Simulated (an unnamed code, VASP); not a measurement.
One calculation of P, two programs

Contents of POSCAR:

```
P
1.0
    3.1852158884      0.0000000000      0.0000000000
    0.0000000000     33.8113200603      0.0000000000
    0.0000000000      0.0000000000      4.5626034394
P
4
Direct
    0.0000000000      0.9702614300      0.5921507200
    0.0000000000      0.0297385700      0.4078492800
    0.5000000000      0.0297385700      0.0921507200
    0.5000000000      0.9702614300      0.9078492800
```

The input INCAR.step1:

```
SYSTEM = P
PREC = Accurate ; ENCUT = 520
ISMEAR = 0 ; SIGMA = 0.05
LREAL = .False. ; LASPH = .True.
NELM = 100 ; NBANDS = 18
GGA = PE ; ALGO = Normal
EDIFF = 1E-4 ; LWAVE = .True.
LCHARG = .False.
```

The input INCAR.step2:

```
SYSTEM = P
PREC = Accurate ; ENCUT = 520
EDIFF = 1E-6 ; ISMEAR = 0
SIGMA = 0.05 ; LREAL = .False.
LASPH = .True. ; NELM = 100
ALGO = Normal ; ISIF = 2
LWAVE = .False. ; LCHARG = .False.
METAGGA = R2SCAN ; LMIXTAU = .True.
NBANDS = 18 ; ISTART = 1
```

The input KPOINTS:

```
Automatic mesh
0
Gamma
  8 1 6
  0 0 0
```

Input for the unnamed code:

```yaml
crystal:
  lattice:
    - [3.1852158884, 0.0, 0.0]
    - [0.0, 33.8113200603, 0.0]
    - [0.0, 0.0, 4.5626034394]
  atoms:
    - { symbol: P, position: [0.0, 0.97026143, 0.59215072] }
    - { symbol: P, position: [0.0, 0.02973857, 0.40784928] }
    - { symbol: P, position: [0.5, 0.02973857, 0.09215072] }
    - { symbol: P, position: [0.5, 0.97026143, 0.90784928] }
basis:
  ecutwfc: 500
kpoints:
  mp_grid: { grid: [8, 1, 6] }
hamiltonian:
  xc: r2scan
scf:
  occupations: { method: gaussian, width: 0.05 }
output:
  forces: true
  stress: true
  eigenvalues: true
```

Change from the starting cell: strain -0.030 along x and y, -0.015 along z, atoms carried along.

Alike in both runs: task single point; functional r2SCAN; k mesh 8 × 1 × 6; occupations gaussian, width 0.05 eV; no spin polarisation.

|  | VASP | unnamed code |
| --- | --- | --- |
| version | VASP 6.6.1 | unnamed code |
| potentials or method | VASP PAW PBE potentials, release 64 (P) | scalar-relativistic, plane waves, PAW |
| plane-wave cutoff (eV) | 520 | 500 |
| valence electrons in the cell | 20 | 20 |

|  | VASP | unnamed code | unnamed code less VASP |
| --- | --- | --- | --- |
| gap on the k mesh at the Fermi level (eV) | 1.15 | 1.12 | -0.036 |
| least direct gap on the mesh (eV) | 1.17 | 1.14 | -0.030 |
| rms of the force components (eV/Å) | 0.407 | 0.470 | +0.0633 |

VASP's potentials were made for PBE, not for r2SCAN. Atom by atom the forces differ by 0.070 eV/Å (rms over components).

Run times:

|  | unnamed code | VASP |
| --- | --- | --- |
| wall time | 52 s | not given |
| run on | 1 thread | 1 core |
| processor | Intel Xeon at 2.5 GHz (Skylake/Cascade Lake) | Intel Xeon 6975P-C (Granite Rapids) |
| launch command | `dft run input.yaml --threads 1 --pin off --max-ram 2560MiB --backend cpu --events-out ev --progress --plain --runs-dir out` | `mpirun -np 1 vasp_std > vasp.out` |

Each run was timed once on a host shared with other jobs, which can slow it. A time includes anything else that the run computed. The unnamed code was a development build.
